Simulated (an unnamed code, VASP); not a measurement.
**IrRu2 in VASP and in the unnamed code**

```
Ru Ir
1.0
     0.00000    2.70459    2.70459
     2.70459    0.00000    2.70459
     2.70459    2.70459    0.00000
Ru Ir
2 1
Cartesian
  1.3523 1.3523 1.3523
  4.0569 4.0569 4.0569
  0.0000 0.0000 0.0000
```

Change from the starting cell: species swapped into the Si2Ni type (Fm-3m, No. 225).

Alike in both runs: task relaxation of cell and atoms; functional PBE; k mesh 6 × 6 × 6; occupations gaussian, width 0.1 eV; no spin polarisation.

|  | VASP | unnamed code |
| --- | --- | --- |
| version | VASP 6.6.1 | unnamed code |
| potentials or method | VASP PAW PBE potentials, release 64 (Ru_pv, Ir), cutoff 600 eV | scalar-relativistic, plane waves, PAW |
| valence electrons in the cell | 37 | 49 |

```tsv
	VASP	unnamed code	unnamed code less VASP
gap on the k mesh at the Fermi level, each at its own relaxed structure (eV)	none	none	-
relaxed volume (Å³/atom)	16.88	16.85	-0.028
relaxed cell length with the largest relative difference (Å)	4.153	4.150	-0.0023
```

A gap of «none» marks a metal or a gap that the smearing closes. VASP's potentials hold 37 valence electrons a cell and the unnamed code's 49, so a difference there can come from the potentials and not from the codes.

Spin-orbit coupling is off throughout. Noted on VASP's run: the volume moved by over 15 %.

Cost of the runs:

- unnamed code: 5.7 s of wall time on 1 thread of an Intel Xeon Gold 6455B (Sapphire Rapids), started by `dft run input.yaml --threads 1 --pin off --max-ram 2560MiB --backend cpu --events-out ev --progress --plain --runs-dir out`.

Each run was timed once on a shared host, so it is rough. The unnamed code's time covers its whole relaxation, of 8 steps. The unnamed code was a development build.
